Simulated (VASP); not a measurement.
# WSe2 in VASP: further runs

Aim: see how the results for WSe2 move with the level of theory and the settings. Levels: PBE, LDA. Tasks: single point.

All numbers are computed with VASP 6.6.1; they aren't measurements. Logs are shortened: lines on timing, memory, paths and dates and some standing lists are left out, and cuts for length are marked.

### Step 1. The cell of the first run

The cell holds a slab with vacuum, 3 atoms: a = 3.291 Å, b = 3.291 Å, c = 30.722 Å, α = 90.00°, β = 90.00°, γ = 120.00°.

### Step 2. Single point, PBE

Input file INCAR:

```
ALGO = Normal ; DIPOL = 0.5 0.5 0.293
EDIFF = 1E-6 ; ENCUT = 520
GGA = PE ; IDIPOL = 3
ISIF = 2 ; ISMEAR = -1
LASPH = True ; LCHARG = False
LDIPOL = True ; LREAL = False
LWAVE = False ; NBANDS = 20
NELM = 100 ; PREC = Accurate
SIGMA = 0.02
```

Input file KPOINTS:

```
k-points
0
Gamma
  6 6 1
```

Input file POSCAR:

```
WSe2
1.0
    3.2905584368      0.0000000000      0.0000000000
   -1.6452792184      2.8497071989      0.0000000000
    0.0000000000      0.0000000000     30.7219297216
W Se
1 2
Direct
    0.0000000000      0.0000000000      0.2929503479
    0.3333333333      0.6666666667      0.3490340136
    0.6666666667      0.3333333333      0.2368666822
```

Potentials or basis: VASP PAW PBE potentials, release 64 (W_sv, Se).

Started as:

```bash
cat potpaw_PBE.64/W_sv/POTCAR potpaw_PBE.64/Se/POTCAR > POTCAR
mpirun -np 1 vasp_std > vasp.out
```

OUTCAR:

```text
EDIFF = 1E-6
   ENCUT = 520
   GGA = PE
   ISIF = 2
   ISMEAR = -1
   LASPH = True
   LREAL = False
   NELM = 100
   PREC = Accurate

 ion  position               nearest neighbor table
   1  0.000  0.000  0.293-   2 2.56   3 2.56   2 2.56   3 2.56   2 2.56   3 2.56
   2  0.333  0.667  0.349-   1 2.56   1 2.56   1 2.56
   3  0.667  0.333  0.237-   1 2.56   1 2.56   1 2.56

  LATTYP: Found a hexagonal cell.
 ALAT       =     3.2905584368
 C/A-ratio  =     9.3363878234

  Lattice vectors:

 A1 = (   3.2905584368,   0.0000000000,   0.0000000000)
 A2 = (  -1.6452792184,   2.8497071989,   0.0000000000)
 A3 = (   0.0000000000,   0.0000000000,  30.7219297216)

Analysis of symmetry for initial positions (statically):
=====================================================================
 Subroutine PRICEL returns:
 Original cell was already a primitive cell.

 Routine SETGRP: Setting up the symmetry group for a
 hexagonal supercell.

 Subroutine GETGRP returns: Found 12 space group operations
 (whereof  6 operations were pure point group operations)
 out of a pool of 24 trial point group operations.

The static configuration has the point symmetry C_3v.
 The point group associated with its full space group is D_3d.

Analysis of symmetry for dynamics (positions and initial velocities):
=====================================================================
 Subroutine PRICEL returns:
 Original cell was already a primitive cell.

 Routine SETGRP: Setting up the symmetry group for a
 hexagonal supercell.

 Subroutine GETGRP returns: Found 12 space group operations
 (whereof  6 operations were pure point group operations)
 out of a pool of 24 trial point group operations.

The dynamic configuration has the point symmetry C_3v.
 The point group associated with its full space group is D_3d.

 Subroutine INISYM returns: Found 12 space group operations
 (whereof  6 operations are pure point group operations),
 and found     1 'primitive' translations

----------------------------------------------------------------------------------------

                                     Primitive cell

  volume of cell :     288.0835

  direct lattice vectors                    reciprocal lattice vectors
     3.290558437  0.000000000  0.000000000     0.303899785  0.175456622  0.000000000
    -1.645279218  2.849707199  0.000000000     0.000000000  0.350913245  0.000000000
     0.000000000  0.000000000 30.721929722     0.000000000  0.000000000  0.032550039

  length of vectors
     3.290558437  3.290558437 30.721929722     0.350913245  0.350913245  0.032550039

  position of ions in fractional coordinates (direct lattice)
     0.000000000  0.000000000  0.292950348
     0.333333333  0.666666667  0.349034014
     0.666666667  0.333333333  0.236866682

  ion indices of the primitive-cell ions
   primitive index   ion index
                 1           1
                 2           2
                 3           3

----------------------------------------------------------------------------------------

 KPOINTS: k-points

Automatic generation of k-mesh.
 Grid dimensions read from file:
 generate k-points for:    6    6    1

 Generating k-lattice:

  Cartesian coordinates                     Fractional coordinates (reciprocal lattice)
     0.050649964  0.029242770  0.000000000     0.166666667  0.000000000  0.000000000
     0.000000000  0.058485541  0.000000000     0.000000000  0.166666667  0.000000000
     0.000000000  0.000000000  0.032550039     0.000000000  0.000000000  1.000000000

  Length of vectors
     0.058485541  0.058485541  0.032550039

  Shift w.r.t. Gamma in fractional coordinates (k-lattice)
     0.000000000  0.000000000  0.000000000

 Subroutine IBZKPT returns following result:
 ===========================================

 Found      7 irreducible k-points:

 Following reciprocal coordinates:
            Coordinates               Weight
  0.000000  0.000000  0.000000      1.000000
  0.166667 -0.000000  0.000000      6.000000
  0.333333  0.000000  0.000000      6.000000
  0.500000 -0.000000  0.000000      3.000000
  0.166667  0.166667  0.000000      6.000000
  0.333333  0.166667  0.000000     12.000000
  0.333333  0.333333  0.000000      2.000000
   k-points           NKPTS =      7   k-points in BZ     NKDIM =      7   number of bands    NBANDS=     20
   number of dos      NEDOS =    301   number of ions     NIONS =      3
   total plane-waves  NPLWV = 138240
   dimension x,y,z NGX =    24 NGY =   24 NGZ =  240
   dimension x,y,z NGXF=    48 NGYF=   48 NGZF=  480
   ions per type =               1   2
   NGX,Y,Z   is equivalent  to a cutoff of  12.13, 12.13, 12.99 a.u.
   NGXF,Y,Z  is equivalent  to a cutoff of  24.25, 24.25, 25.97 a.u.
 SYSTEM =  unknown system
   PREC   = accura    normal or accurate (medium, high low for compatibility)
   ISTART =      0    job   : 0-new  1-cont  2-samecut
   ICHARG =      2    charge: 1-file 2-atom 10-const
   ISPIN  =      1    spin polarized calculation?
   LNONCOLLINEAR =      F non collinear calculations
   LSORBIT =      F    spin-orbit coupling
   LASPH  =      T    aspherical Exc in radial PAW
   ENCUT  =  520.0 eV  38.22 Ry    6.18 a.u.   6.12  6.12 57.12*2*pi/ulx,y,z
   NELM   =    100;   NELMIN=  2; NELMDL= -5     # of ELM steps
   EDIFF  = 0.1E-05   stopping-criterion for ELM
   LREAL  =      F    real-space projection
   EDIFFG = 0.1E-04   stopping-criterion for IOM
   NSW    =      0    number of steps for IOM
   IBRION =     -1    ionic relax: 0-MD 1-quasi-New 2-CG
   NFREE  =      0    steps in history (QN), initial steepest desc. (CG)
   ISIF   =      2    stress and relaxation
   ISYM   =      2    0-nonsym 1-usesym 2-fastsym
   POTIM  = 0.5000    time-step for ionic-motion
   TEBEG  =    0.0;   TEEND  =   0.0 temperature during run
   PSTRESS=    0.0 pullay stress
   NELECT =      26.0000    total number of electrons
   NUPDOWN=      -1.0000    fix difference up-down
   EMIN   =  10.00;   EMAX   =-10.00  energy-range for DOS
   EFERMI =   0.00;   METHOD = LEGACY
   ISMEAR =    -1;   SIGMA  =   0.02  broadening in eV -4-tet -1-fermi 0-gaus
   EFERMI_NEDOS =   21; number of points for ismear=-14 and -15
   IALGO  =     38    algorithm
   IMIX   =      4    mixing-type and parameters
     AMIX     =   0.40;   BMIX     =  1.00
     AMIX_MAG =   1.60;   BMIX_MAG =  1.00
  volume/ion in A,a.u.               =      96.03       648.03
  Fermi-wavevector in a.u.,A,eV,Ry     =   0.734333  1.387689  7.336877  0.539245
  Thomas-Fermi vector in A             =   1.827261
   LORBIT       =      0    0 simple, 1 ext, 2 COOP (PROOUT), +10 PAW based schemes
   GGA     = PE    functional components
   LHFCALC =     F    Hartree Fock is set to
   AEXX    =    0.0000 exact exchange contribution
   IVDW    =     0    specifies the selected vdW correction
   LEPSILON=     F    determine dielectric tensor
   LRPA    =     F    only Hartree local field effects (RPA)
 non-spin polarized calculation
  energy-cutoff  :      520.00
  volume of cell :      288.08
 maximum number of plane-waves:      7784
   NGX = 13   NGY = 13   NGZ =115

 dipolmoment           0.000000      0.000000     -0.000006 electrons x Angstroem

 number of electron      25.9999993 magnetization

 dipolmoment           0.000000      0.000000      0.000005 electrons x Angstroem

 Free energy of the ion-electron system (eV)
  ---------------------------------------------------
  ext. energy  EPLUGINS =         0.00000000
  ---------------------------------------------------
  free energy    TOTEN  =       -20.87276299 eV

  energy without entropy =      -20.86851821  energy(sigma->0) =      -20.87064060

 E-fermi :  -1.9793     XC(G=0):  -2.6690

 val. band max:       -2.6480572806   @ k =   0.3333   0.1667   0.0000
 cond. band min:      -1.9654663398   @ k =   0.1667   0.1667   0.0000
 fundamental gap:      0.6825909408
 Fermi energy:        -1.9793309018

 k-point     1 :       0.0000    0.0000    0.0000
  band No.  band energies     occupation
      1     -76.8629      2.00000
      2     -41.0171      2.00000
      3     -41.0065      2.00000
      4     -41.0065      2.00000
      5     -17.4368      2.00000
      6     -16.3728      2.00000
      7      -8.9558      2.00000
      8      -5.3124      2.00000
      9      -5.3124      2.00000
     10      -5.2966      2.00000
     11      -3.2798      2.00000
     12      -2.6522      2.00000
     13      -2.6522      2.00000
     14      -1.7729      0.00007
     15      -1.7729      0.00007
     16       1.4001      0.00000
     17       1.4001      0.00000
     18       1.5611      0.00000
     19       1.9049      0.00000
     20       2.3641      0.00000

 k-point     2 :       0.1667   -0.0000    0.0000
  band No.  band energies     occupation
      1     -76.8604      2.00000
      2     -41.0636      2.00000
      3     -41.0201      2.00000
      4     -41.0064      2.00000
      5     -17.0201      2.00000
      6     -16.1798      2.00000
      7      -8.4052      2.00000
      8      -6.6169      2.00000
      9      -5.1490      2.00000
     10      -4.9526      2.00000
     11      -4.3882      2.00000
     12      -3.4820      2.00000
     13      -3.2323      2.00000
     14      -1.7420      0.00001
     15      -1.1156      0.00000
     16       0.2673      0.00000
     17       1.2550      0.00000
     18       2.2640      0.00000
     19       2.5004      0.00000
     20       2.8957      0.00000

 k-point     3 :       0.3333    0.0000    0.0000
  band No.  band energies     occupation
      1     -76.8554      2.00000
      2     -41.1760      2.00000
      3     -41.0470      2.00000
      4     -40.9850      2.00000
      5     -16.0543      2.00000
      6     -15.6768      2.00000
      7      -8.0563      2.00000
      8      -7.4435      2.00000
      9      -6.8354      2.00000
     10      -5.3897      2.00000
     11      -5.0894      2.00000
     12      -3.9884      2.00000
     13      -3.5805      2.00000
     14      -1.0793      0.00000
     15      -0.8168      0.00000
     16       0.9900      0.00000
     17       1.3974      0.00000
     18       2.8944      0.00000
     19       3.5975      0.00000
     20       3.9385      0.00000

 k-point     4 :       0.5000   -0.0000    0.0000
  band No.  band energies     occupation
      1     -76.8528      2.00000
      2     -41.2313      2.00000
      3     -41.0604      2.00000
      4     -40.9742      2.00000
      5     -15.6486      2.00000
      6     -15.1150      2.00000
      7      -9.2788      2.00000
      8      -7.5896      2.00000
      9      -6.8640      2.00000
     10      -5.6543      2.00000
     11      -5.0889      2.00000
     12      -4.2751      2.00000
     13      -3.4481      2.00000
     14      -0.4995      0.00000
     15      -0.0745      0.00000
     16       1.4685      0.00000
     17       1.4843      0.00000
     18       2.1931      0.00000
     19       2.9212      0.00000
     20       4.2065      0.00000

 k-point     5 :       0.1667    0.1667    0.0000
  band No.  band energies     occupation
      1     -76.8566      2.00000
      2     -41.1374      2.00000
      3     -41.0512      2.00000
      4     -40.9903      2.00000
      5     -16.2964      2.00000
      6     -15.8506      2.00000
      7      -7.4932      2.00000
      8      -7.2760      2.00000
      9      -6.6980      2.00000
     10      -5.5274      2.00000
     11      -5.1455      2.00000
     12      -4.2723      2.00000
     13      -2.7460      2.00000
     14      -1.9655      0.66663
     15      -0.7412      0.00000
     16       0.2829      0.00000
     17       1.2076      0.00000
     18       3.2288      0.00000
     19       3.5606      0.00000
     20       3.9131      0.00000

 k-point     6 :       0.3333    0.1667    0.0000
  band No.  band energies     occupation
      1     -76.8528      2.00000
      2     -41.2027      2.00000
      3     -41.0897      2.00000
      4     -40.9742      2.00000
      5     -15.5390      2.00000
      6     -15.2773      2.00000
      7      -8.5754      2.00000
      8      -7.5603      2.00000
      9      -6.4667      2.00000
     10      -6.1690      2.00000
     11      -5.7608      2.00000
     12      -5.1798      2.00000
     13      -2.6481      2.00000
     14      -1.2663      0.00000
     15      -0.1116      0.00000
     16       0.3148      0.00000
     17       1.8547      0.00000
     18       3.2485      0.00000
     19       3.8423      0.00000
     20       4.9068      0.00000

 k-point     7 :       0.3333    0.3333    0.0000
  band No.  band energies     occupation
      1     -76.8516      2.00000
      2     -41.1637      2.00000
      3     -41.1637      2.00000
      4     -40.9689      2.00000
      5     -15.1596      2.00000
      6     -15.1596      2.00000
      7      -7.9537      2.00000
      8      -7.6167      2.00000
      9      -7.6167      2.00000
     10      -6.0991      2.00000
     11      -5.9734      2.00000
     12      -5.9734      2.00000
     13      -1.5800      0.00000
     14      -1.5800      0.00000
     15      -1.0586      0.00000
     16       1.2376      0.00000
     17       1.2376      0.00000
     18       2.7808      0.00000
     19       5.4352      0.00000
     20       5.4352      0.00000

------------------------ aborting loop because EDIFF is reached ----------------------------------------

 vacuum level on the upper side and lower side of the slab       (xc-potential included)        -0.007        -0.007

  FORCE on cell =-STRESS in cart. coord.  units (eV):
  Direction    XX          YY          ZZ          XY          YZ          ZX
  --------------------------------------------------------------------------------------
  -------------------------------------------------------------------------------------
  Total        0.0878033      0.0878033      0.1261217     -0.0000000      0.0000000      0.0000000
  in kB        0.4883185      0.4883185      0.7014266     -0.0000000      0.0000000      0.0000000
  external PRESSURE =       0.5593545 kB  Pullay stress =       0.0000000 kB

 VOLUME and BASIS-vectors are now :
 -----------------------------------------------------------------------------
  energy-cutoff  :      520.00
  volume of cell :      288.08
      direct lattice vectors                 reciprocal lattice vectors
     3.290558437  0.000000000  0.000000000     0.303899785  0.175456622  0.000000000
    -1.645279218  2.849707199  0.000000000     0.000000000  0.350913245  0.000000000
     0.000000000  0.000000000 30.721929722     0.000000000  0.000000000  0.032550039

 POSITION                                       TOTAL-FORCE (eV/Angst)
 -----------------------------------------------------------------------------------
      0.00000      0.00000      9.00000         0.000000      0.000000      0.000000
     -0.00000      1.89980     10.72300        -0.000000      0.000000      0.039797
      1.64528      0.94990      7.27700         0.000000     -0.000000     -0.039797
 -----------------------------------------------------------------------------------
    total drift:                                0.000000      0.000000      0.000083

  FREE ENERGIE OF THE ION-ELECTRON SYSTEM (eV)
  ---------------------------------------------------
  free  energy   TOTEN  =       -20.8727629857 eV

  energy  without entropy=      -20.8685182112  energy(sigma->0) =      -20.87064060

 vacuum level on the upper side and lower side of the slab         2.340         2.340
```

Wall time 57 s (1 thread of Intel Xeon 6975P-C (Granite Rapids), shared host); peak memory 0.37 GiB.

Results:

```
Free energy            : -20.8728 eV
Largest force          : 0.040 eV/Å
Band gap on the k mesh : zero (band 13 reaches -1.58 eV, above the bottom of band 14 at -1.97 eV)
```

Forces in eV/Å, atoms in the order of the input:
```
W    0.000  0.000  0.000
Se   0.000  0.000  0.040
Se   0.000  0.000 -0.040
```

Levels at points of the mesh, in eV from the Fermi level:
| k point | band 9 | band 10 | band 11 | band 12 | band 13 | band 14 | band 15 | band 16 | band 17 | band 18 |
| --- | --- | --- | --- | --- | --- | --- | --- | --- | --- | --- |
| (0.00, 0.00, 0.00) | -3.33 | -3.32 | -1.30 | -0.67 | -0.67 | 0.21 | 0.21 | 3.38 | 3.38 | 3.54 |
| (0.50, 0.00, 0.00) | -4.88 | -3.67 | -3.11 | -2.30 | -1.47 | 1.48 | 1.90 | 3.45 | 3.46 | 4.17 |

Caveat: the k points lie up to 0.37 Å⁻¹ apart; spin-orbit coupling is left out, which moves the levels of the heavy elements.

### Step 3. Single point, LDA

This run uses another cell than the first one, of 90.68 Å³/atom, 0.944 times its volume.

Input file INCAR:

```
SYSTEM = WSe2
PREC = Accurate
ENCUT = 520
EDIFF = 1E-7
ISMEAR = -1
SIGMA = 0.02
LREAL = .FALSE.
LASPH = .TRUE.
NELM = 100
ALGO = Normal
ISIF = 2
LWAVE = .FALSE.
LCHARG = .FALSE.
LDIPOL = .TRUE.
IDIPOL = 3
DIPOL = 0.5 0.5 0.293
NBANDS = 20
```

Input file KPOINTS:

```
regular mesh
0
G
  12 12 1
  0 0 0
```

Input file POSCAR:

```
WSe2
1.0
    3.1976392926      0.0000000000      0.0000000000
   -1.5988196463      2.7692368595      0.0000000000
    0.0000000000      0.0000000000     30.7219297216
W Se
1 2
Direct
    0.0000000000      0.0000000000      0.2929503479
    0.3333333333      0.6666666667      0.3490849846
    0.6666666667      0.3333333333      0.2368157112
```

Potentials or basis: VASP PAW LDA potentials, release 64 (W_sv, Se).

Started as:

```bash
cat potpaw_LDA.64/W_sv/POTCAR potpaw_LDA.64/Se/POTCAR > POTCAR
mpirun -np 1 vasp_std > vasp.out
```

Wall time 1.8 min (1 thread of Intel Xeon 6975P-C (Granite Rapids), shared host); peak memory 0.33 GiB.

It converged, with:

- Free energy: -23.3537 eV
- Largest force: 0.097 eV/Å
- Band gap on the k mesh: zero (band 13 reaches -1.72 eV, above the bottom of band 14 at -2.05 eV)

Forces on the atoms (eV/Å):
```
W    0.000  0.000  0.000
Se   0.000  0.000  0.097
Se   0.000  0.000 -0.097
```

Levels at points of the mesh, in eV from the Fermi level:
```tsv
k point	band 10	band 11	band 12	band 13	band 14	band 15	band 16	band 17
(0.00, 0.00, 0.00)	-3.28	-1.58	-0.62	-0.62	0.58	0.58	3.70	3.70
(0.50, 0.00, 0.00)	-3.68	-3.06	-2.52	-1.26	1.83	1.99	3.71	3.80
```

Caveat: spin-orbit coupling is left out, which moves the levels of the heavy elements.
